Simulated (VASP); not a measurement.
# SnPHO3 (Cc) in VASP: a series of runs

The runs below take SnPHO3 through single point, with PBE+D3(BJ), r2SCAN+rVV10.

All numbers are computed with VASP 6.6.1; they aren't measurements. Logs are shortened: lines on timing, memory, paths and dates and some standing lists are left out, and cuts for length are marked.

## (1) The cell of the first run

The structure is monoclinic, space group Cc (No. 9). The conventional cell has a = 7.097 Å, b = 12.157 Å, c = 4.740 Å, α = 90.00°, β = 122.31°, γ = 90.00°. Sn (site symmetry 1) has 6 O at 2.18 to 2.96 Å within 3.0 Å. Within 1.9 Å of H (site symmetry 1) lie 1 P at 1.41 Å. Within 1.9 Å of P (site symmetry 1) lie 1 H at 1.41 Å and 3 O at 1.54 to 1.55 Å. Within 2.1 Å of O (site symmetry 1) lie 1 P at 1.54 Å. O (site symmetry 1) has 1 P at 1.54 Å and 1 Sn at 2.18 Å within 2.2 Å. Within 2.1 Å of O (site symmetry 1) lie 1 P at 1.55 Å.

## (2) Single point, PBE+D3(BJ)

INCAR

```
ALGO = Normal ; EDIFF = 1E-7
ENCUT = 520 ; GGA = PE
ISIF = 2 ; ISMEAR = -1
IVDW = 12 ; LASPH = T
LCHARG = F ; LREAL = F
LWAVE = F ; NBANDS = 50
NELM = 100 ; PREC = Accurate
SIGMA = 0.02
```

KPOINTS

```
k-points
0
Gamma
  4 4 6
```

POSCAR

```
SnPHO3
1.0
    3.5482885797     -6.0783978175     -0.0527504957
    3.5482885797      6.0783978175     -0.0527504957
   -2.4734338681      0.0000000000      4.0432113211
Sn H P O
2 2 2 6
Direct
    0.0359705998      0.7614187387      0.9482191902
    0.7614187387      0.0359705998      0.4482191902
    0.4069650127      0.2996200671      0.8924502391
    0.2996200671      0.4069650127      0.3924502391
    0.6375316450      0.3661068118      0.1073383727
    0.3661068118      0.6375316450      0.6073383727
    0.7628967921      0.6112758821      0.4205406039
    0.6112758821      0.7628967921      0.9205406039
    0.5667111245      0.1433026246      0.1710866439
    0.1433026246      0.5667111245      0.6710866439
    0.7905147356      0.3984059658      0.9172349503
    0.3984059658      0.7905147356      0.4172349503
```

Potentials or basis: VASP PAW PBE potentials, release 64 (Sn_d, H, P, O).

The run is started by

```bash
cat potpaw_PBE.64/Sn_d/POTCAR potpaw_PBE.64/H/POTCAR potpaw_PBE.64/P/POTCAR potpaw_PBE.64/O/POTCAR > POTCAR
mpirun -np 1 vasp_std > vasp.out
```

OUTCAR:

```text
EDIFF = 1E-7
   ENCUT = 520
   GGA = PE
   ISIF = 2
   ISMEAR = -1
   IVDW = 12
   LASPH = T
   LREAL = F
   NELM = 100
   PREC = Accurate
 IVDW          = 12

 ion  position               nearest neighbor table
   1  0.036  0.761  0.948-  10 2.18  11 2.20   7 2.25  12 2.77   5 3.28
   2  0.761  0.036  0.448-   9 2.18  12 2.20   8 2.25  11 2.77   6 3.28
   3  0.407  0.300  0.892-   5 1.41
   4  0.300  0.407  0.392-   6 1.41
   5  0.638  0.366  0.107-   3 1.41   9 1.54   7 1.54  11 1.55   1 3.28
   6  0.366  0.638  0.607-   4 1.41  10 1.54   8 1.54  12 1.55   2 3.28
   7  0.763  0.611  0.421-   5 1.54   1 2.25
   8  0.611  0.763  0.921-   6 1.54   2 2.25
   9  0.567  0.143  0.171-   5 1.54   2 2.18
  10  0.143  0.567  0.671-   6 1.54   1 2.18
  11  0.791  0.398  0.917-   5 1.55   1 2.20   2 2.77
  12  0.398  0.791  0.417-   6 1.55   2 2.20   1 2.77

  LATTYP: Found a base centered monoclinic cell.
 ALAT       =     7.0973613293
 B/A-ratio  =     1.7128613115
 C/A-ratio  =     0.6678216278
 COS(beta)  =    -0.5344692765

  Lattice vectors:

 A1 = (   3.5482885797,  -6.0783978175,  -0.0527504957)
 A2 = (   3.5482885797,   6.0783978175,  -0.0527504957)
 A3 = (  -2.4734338681,   0.0000000000,   4.0432113211)

Analysis of symmetry for initial positions (statically):
=====================================================================
 Subroutine PRICEL returns:
 Original cell was already a primitive cell.

 Routine SETGRP: Setting up the symmetry group for a
 base centered monoclinic supercell.

 Subroutine GETGRP returns: Found  2 space group operations
 (whereof  1 operations were pure point group operations)
 out of a pool of  4 trial point group operations.

The static configuration has the point symmetry C_1 .
 The point group associated with its full space group is C_1h.

Analysis of symmetry for dynamics (positions and initial velocities):
=====================================================================
 Subroutine PRICEL returns:
 Original cell was already a primitive cell.

 Routine SETGRP: Setting up the symmetry group for a
 base centered monoclinic supercell.

 Subroutine GETGRP returns: Found  2 space group operations
 (whereof  1 operations were pure point group operations)
 out of a pool of  4 trial point group operations.

The dynamic configuration has the point symmetry C_1 .
 The point group associated with its full space group is C_1h.

 Subroutine INISYM returns: Found  2 space group operations
 (whereof  1 operations are pure point group operations),
 and found     1 'primitive' translations

----------------------------------------------------------------------------------------

                                     Primitive cell

  volume of cell :     172.8211

  direct lattice vectors                    reciprocal lattice vectors
     3.548288580 -6.078397817 -0.052750496     0.142206306 -0.082258519  0.086994685
     3.548288580  6.078397817 -0.052750496     0.142206306  0.082258519  0.086994685
    -2.473433868  0.000000000  4.043211321     0.003710641  0.000000000  0.249598140

  length of vectors
     7.038469613  7.038469613  4.739771396     0.185895596  0.185895596  0.249625721

  position of ions in fractional coordinates (direct lattice)
     0.035970600  0.761418739  0.948219190
     0.761418739  0.035970600  0.448219190
     0.406965013  0.299620067  0.892450239
     0.299620067  0.406965013  0.392450239
     0.637531645  0.366106812  0.107338373
     0.366106812  0.637531645  0.607338373
     0.762896792  0.611275882  0.420540604
     0.611275882  0.762896792  0.920540604
     0.566711125  0.143302625  0.171086644
     0.143302625  0.566711125  0.671086644
     0.790514736  0.398405966  0.917234950
     0.398405966  0.790514736  0.417234950

  ion indices of the primitive-cell ions
   primitive index   ion index
                 1           1
                 2           2
                 3           3
                 4           4
                 5           5
                 6           6
                 7           7
                 8           8
                 9           9
                10          10
                11          11
                12          12

----------------------------------------------------------------------------------------

 KPOINTS: k-points

Automatic generation of k-mesh.
 Grid dimensions read from file:
 generate k-points for:    4    4    6

 Generating k-lattice:

  Cartesian coordinates                     Fractional coordinates (reciprocal lattice)
     0.035551577 -0.020564630  0.021748671     0.250000000 -0.000000000  0.000000000
     0.035551577  0.020564630  0.021748671    -0.000000000  0.250000000  0.000000000
     0.000618440  0.000000000  0.041599690     0.000000000  0.000000000  0.166666667

  Length of vectors
     0.046473899  0.046473899  0.041604287

  Shift w.r.t. Gamma in fractional coordinates (k-lattice)
     0.000000000  0.000000000  0.000000000

 Subroutine IBZKPT returns following result:
 ===========================================

 Found     34 irreducible k-points:

 Following reciprocal coordinates:
            Coordinates               Weight
  0.000000  0.000000  0.000000      1.000000
  0.250000  0.000000  0.000000      4.000000
  0.500000  0.000000  0.000000      2.000000
  0.250000  0.250000  0.000000      2.000000
  0.500000  0.250000  0.000000      4.000000
 -0.250000  0.250000  0.000000      2.000000
[... 16 lines left out ...]
  0.500000  0.250000  0.333333      4.000000
 -0.250000  0.250000  0.333333      4.000000
 [... further k-points ...]
   k-points           NKPTS =     34   k-points in BZ     NKDIM =     34   number of bands    NBANDS=     50
   number of dos      NEDOS =    301   number of ions     NIONS =     12
   total plane-waves  NPLWV = 104976
   dimension x,y,z NGX =    54 NGY =   54 NGZ =   36
   dimension x,y,z NGXF=   108 NGYF=  108 NGZF=   72
   ions per type =               2   2   2   6
   NGX,Y,Z   is equivalent  to a cutoff of  12.75, 12.75, 12.63 a.u.
   NGXF,Y,Z  is equivalent  to a cutoff of  25.51, 25.51, 25.25 a.u.
 SYSTEM =  unknown system
   PREC   = accura    normal or accurate (medium, high low for compatibility)
   ISTART =      0    job   : 0-new  1-cont  2-samecut
   ICHARG =      2    charge: 1-file 2-atom 10-const
   ISPIN  =      1    spin polarized calculation?
   LNONCOLLINEAR =      F non collinear calculations
   LSORBIT =      F    spin-orbit coupling
   LASPH  =      T    aspherical Exc in radial PAW
   ENCUT  =  520.0 eV  38.22 Ry    6.18 a.u.  13.09 13.09  8.81*2*pi/ulx,y,z
   NELM   =    100;   NELMIN=  2; NELMDL= -5     # of ELM steps
   EDIFF  = 0.1E-06   stopping-criterion for ELM
   LREAL  =      F    real-space projection
   EDIFFG = 0.1E-05   stopping-criterion for IOM
   NSW    =      0    number of steps for IOM
   IBRION =     -1    ionic relax: 0-MD 1-quasi-New 2-CG
   NFREE  =      0    steps in history (QN), initial steepest desc. (CG)
   ISIF   =      2    stress and relaxation
   ISYM   =      2    0-nonsym 1-usesym 2-fastsym
   POTIM  = 0.5000    time-step for ionic-motion
   TEBEG  =    0.0;   TEEND  =   0.0 temperature during run
   PSTRESS=    0.0 pullay stress
   NELECT =      76.0000    total number of electrons
   NUPDOWN=      -1.0000    fix difference up-down
   EMIN   =  10.00;   EMAX   =-10.00  energy-range for DOS
   EFERMI =   0.00;   METHOD = LEGACY
   ISMEAR =    -1;   SIGMA  =   0.02  broadening in eV -4-tet -1-fermi 0-gaus
   EFERMI_NEDOS =   21; number of points for ismear=-14 and -15
   IALGO  =     38    algorithm
   IMIX   =      4    mixing-type and parameters
     AMIX     =   0.40;   BMIX     =  1.00
     AMIX_MAG =   1.60;   BMIX_MAG =  1.00
  volume/ion in A,a.u.               =      14.40        97.19
  Fermi-wavevector in a.u.,A,eV,Ry     =   1.244936  2.352588 21.087212  1.549866
  Thomas-Fermi vector in A             =   2.379181
   LORBIT       =      0    0 simple, 1 ext, 2 COOP (PROOUT), +10 PAW based schemes
   GGA     = PE    functional components
   LHFCALC =     F    Hartree Fock is set to
   AEXX    =    0.0000 exact exchange contribution
   IVDW    =    12    specifies the selected vdW correction
   LEPSILON=     F    determine dielectric tensor
   LRPA    =     F    only Hartree local field effects (RPA)
 non-spin polarized calculation
  energy-cutoff  :      520.00
  volume of cell :      172.82
 maximum number of plane-waves:      4673
 NGX is ok and might be reduce to    54
   NGX = 27   NGY = 27   NGZ = 17

 number of electron      76.0000005 magnetization

 Free energy of the ion-electron system (eV)
  ---------------------------------------------------
  ext. energy  EPLUGINS =         0.00000000
  ---------------------------------------------------
  free energy    TOTEN  =       -73.21094980 eV

  energy without entropy =      -73.21094980  energy(sigma->0) =      -73.21094980

 E-fermi :   3.2596     XC(G=0):  -9.1211

 val. band max:        2.8204231239   @ k =   0.0000   0.0000   0.0000
 cond. band min:       6.3806540037   @ k =   0.0000   0.0000   0.5000
 fundamental gap:      3.5602308798
 Fermi energy:         3.2596264177

 k-point     1 :       0.0000    0.0000    0.0000
  band No.  band energies     occupation
      1     -17.9985      2.00000
      2     -17.9772      2.00000
      3     -17.5454      2.00000
      4     -17.5390      2.00000
      5     -17.4874      2.00000
      6     -17.3617      2.00000
[... 42 lines left out ...]
     49      11.2210      0.00000
     50      11.2941      0.00000
[... 1217 lines left out ...]
     49      11.1743      0.00000
     50      11.3542      0.00000

 [... further k-points ...]

------------------------ aborting loop because EDIFF is reached ----------------------------------------

 Edisp (eV)   -1.79925

 E8    (eV) :    -0.6662

  FORCE on cell =-STRESS in cart. coord.  units (eV):
  Direction    XX          YY          ZZ          XY          YZ          ZX
  --------------------------------------------------------------------------------------
  -------------------------------------------------------------------------------------
  Total      -0.28395    -0.33895    -0.24165     0.00000     0.00000    -0.00971
  in kB      -2.63243    -3.14229    -2.24030     0.00000     0.00000    -0.08999
  external pressure =       -2.67 kB  Pullay stress =        0.00 kB

 VOLUME and BASIS-vectors are now :
 -----------------------------------------------------------------------------
  energy-cutoff  :      520.00
  volume of cell :      172.82
      direct lattice vectors                 reciprocal lattice vectors
     3.548288580 -6.078397817 -0.052750496     0.142206306 -0.082258519  0.086994685
     3.548288580  6.078397817 -0.052750496     0.142206306  0.082258519  0.086994685
    -2.473433868  0.000000000  4.043211321     0.003710641  0.000000000  0.249598140

 POSITION                                       TOTAL-FORCE (eV/Angst)
 -----------------------------------------------------------------------------------
      0.48401      4.40956      3.79179         0.030851      0.029872      0.036974
      1.72073     -4.40956      1.77018         0.030851     -0.029872      0.036974
      0.29975     -0.65249      3.57109         0.015670     -0.028760      0.023993
      1.53647      0.65249      1.54949         0.015670      0.028760      0.023993
      3.29570     -1.64983      0.38105        -0.026310      0.003674     -0.020602
      2.05899      1.64983      2.40265        -0.026310     -0.003674     -0.020602
      3.83578     -0.92161      1.62785        -0.022396     -0.028876     -0.048182
      2.59906      0.92161      3.64945        -0.022396      0.028876     -0.048182
      2.09616     -2.57365      0.65429         0.058926      0.050619     -0.018254
      0.85945      2.57365      2.67589         0.058926     -0.050619     -0.018254
      1.94991     -2.38339      3.64586        -0.056741      0.019019      0.026071
      3.18663      2.38339      1.62425        -0.056741     -0.019019      0.026071
 -----------------------------------------------------------------------------------
    total drift:                                0.000529     -0.000000      0.000883

  FREE ENERGIE OF THE ION-ELECTRON SYSTEM (eV)
  ---------------------------------------------------
  free  energy   TOTEN  =       -75.0101959264 eV

  energy  without entropy=      -75.0101959264  energy(sigma->0) =      -75.01019593
```

Run time: 13 min. Hardware: 1 thread of Intel Xeon 8259CL, shared host; peak memory 0.48 GiB.

Results:

| Item | Value |
| --- | --- |
| Free energy | -75.0102 eV |
| Pressure | -0.3 GPa |
| Largest force | 0.080 eV/Å |
| Band gap on the k mesh | 3.56 eV (least direct gap 3.65 eV) |
| Dispersion energy per atom | -0.150 eV |

Forces in eV/Å, atoms in the order of the input:
```
Sn   0.031  0.030  0.037
Sn   0.031 -0.030  0.037
H    0.016 -0.029  0.024
H    0.016  0.029  0.024
P   -0.026  0.004 -0.021
P   -0.026 -0.004 -0.021
O   -0.022 -0.029 -0.048
O   -0.022  0.029 -0.048
O    0.059  0.051 -0.018
O    0.059 -0.051 -0.018
O   -0.057  0.019  0.026
O   -0.057 -0.019  0.026
```

Levels at points of the mesh, in eV from the valence-band top:
| k point | band 34 | band 35 | band 36 | band 37 | band 38 | band 39 | band 40 | band 41 | band 42 | band 43 |
| --- | --- | --- | --- | --- | --- | --- | --- | --- | --- | --- |
| (0.00, 0.00, 0.00) | -2.08 | -1.80 | -1.70 | -0.83 | 0.00 | 3.65 | 4.93 | 5.07 | 5.31 | 5.44 |
| (0.50, 0.00, 0.00) | -1.95 | -1.85 | -1.67 | -0.92 | -0.23 | 4.27 | 4.47 | 4.93 | 5.49 | 5.66 |
| (0.50, 0.50, 0.00) | -1.82 | -1.72 | -1.71 | -0.75 | -0.74 | 4.02 | 4.41 | 4.99 | 5.14 | 6.10 |
| (0.00, 0.00, 0.50) | -2.12 | -1.45 | -1.45 | -0.85 | -0.85 | 3.56 | 3.56 | 5.43 | 5.43 | 5.97 |
| (0.50, 0.00, 0.50) | -1.86 | -1.64 | -1.40 | -0.95 | -0.38 | 3.71 | 4.27 | 5.00 | 5.32 | 5.71 |
| (0.50, 0.50, 0.50) | -2.12 | -1.44 | -1.44 | -0.80 | -0.80 | 3.61 | 3.61 | 4.98 | 4.98 | 5.68 |

Caveat: spin-orbit coupling is left out, which moves the levels of the heavy elements.

## (3) Single point, r2SCAN+rVV10

This run uses another cell than the first one, of 13.95 Å³/atom.

POSCAR

```
SnPHO3
1.0
    3.5258668825     -6.0556794798     -0.0433428438
    3.5258668825      6.0556794798     -0.0433428438
   -2.4484554579      0.0000000000      3.9509827636
Sn H P O
2 2 2 6
Direct
    0.0330513472      0.7665292477      0.9485627250
    0.7665292477      0.0330513472      0.4485627250
    0.4046789076      0.2847652393      0.8821389452
    0.2847652393      0.4046789076      0.3821389452
    0.6395505052      0.3632824539      0.1070324116
    0.3632824539      0.6395505052      0.6070324116
    0.7511192091      0.6021461996      0.4245199809
    0.6021461996      0.7511192091      0.9245199809
    0.5830772495      0.1437195971      0.1710825855
    0.1437195971      0.5830772495      0.6710825855
    0.7980708171      0.4107292266      0.9235333518
    0.4107292266      0.7980708171      0.4235333518
```

INCAR.step1

```
PREC = Accurate ; ENCUT = 520
ISMEAR = -1 ; SIGMA = 0.02
LREAL = F ; LASPH = T
NELM = 80 ; NBANDS = 50
GGA = PE ; ALGO = Normal
EDIFF = 1E-4 ; LWAVE = T
LCHARG = F
```

INCAR.step2

```
PREC = Accurate ; ENCUT = 520
EDIFF = 1E-7 ; ISMEAR = -1
SIGMA = 0.02 ; LREAL = F
LASPH = T ; NELM = 80
ALGO = Normal ; ISIF = 2
LWAVE = F ; LCHARG = T
METAGGA = R2SCAN ; LMIXTAU = T
LUSE_VDW = T ; IVDW_NL = 2
BPARAM = 11.95 ; CPARAM = 0.0093
LELF = T ; LVHAR = T
NBANDS = 50 ; ISTART = 1
```

KPOINTS

```
regular mesh
0
Gamma
  4 4 6
```

Potentials or basis: VASP PAW PBE potentials, release 64 (Sn_d, H, P, O).

The run is started by

```bash
cat potpaw_PBE.64/Sn_d/POTCAR potpaw_PBE.64/H/POTCAR potpaw_PBE.64/P/POTCAR potpaw_PBE.64/O/POTCAR > POTCAR
cp INCAR.step1 INCAR
mpirun -np 1 vasp_std > vasp.out
cp INCAR.step2 INCAR
mpirun -np 1 vasp_std > vasp.out
```

Run time: 42 min. Hardware: 1 thread of Intel Xeon 8259CL, shared host; peak memory 0.86 GiB.

Results (log left out):

```yaml
Free_energy: -127.7970 eV
Pressure: -0.3 GPa
Largest_force: 0.154 eV/Å
Band_gap_on_the_k_mesh: 3.79 eV (least direct gap 4.00 eV)
```

Forces on the atoms (eV/Å):
```
Sn   0.059  0.054  0.076
Sn   0.059 -0.054  0.076
H    0.034 -0.057  0.052
H    0.034  0.057  0.052
P   -0.042  0.010 -0.027
P   -0.042 -0.010 -0.027
O   -0.043 -0.052 -0.113
O   -0.043  0.052 -0.113
O    0.107  0.105 -0.038
O    0.107 -0.105 -0.038
O   -0.116  0.029  0.049
O   -0.116 -0.029  0.049
```

Stress tensor (GPa, compression positive):
```
-0.35  0.00  0.03
 0.00 -0.41  0.00
 0.03  0.00 -0.27
```

Levels at points of the mesh, in eV from the valence-band top:
```tsv
k point	band 36	band 37	band 38	band 39	band 40	band 41
(0.00, 0.00, 0.00)	-2.08	-0.89	0.00	4.00	5.25	5.49
(0.50, 0.00, 0.00)	-2.04	-1.20	-0.26	4.74	5.11	5.37
(0.50, 0.50, 0.00)	-2.09	-0.91	-0.73	4.30	4.99	5.48
(0.00, 0.00, 0.50)	-1.78	-0.95	-0.95	3.79	3.79	5.79
(0.50, 0.00, 0.50)	-1.78	-1.05	-0.48	3.91	4.49	5.59
(0.50, 0.50, 0.50)	-1.78	-0.87	-0.87	3.82	3.82	5.41
```

Caveat: the PAW data sets were made with another functional, which shifts forces and pressure a little; spin-orbit coupling is left out, which moves the levels of the heavy elements. A k mesh can miss the band edges.
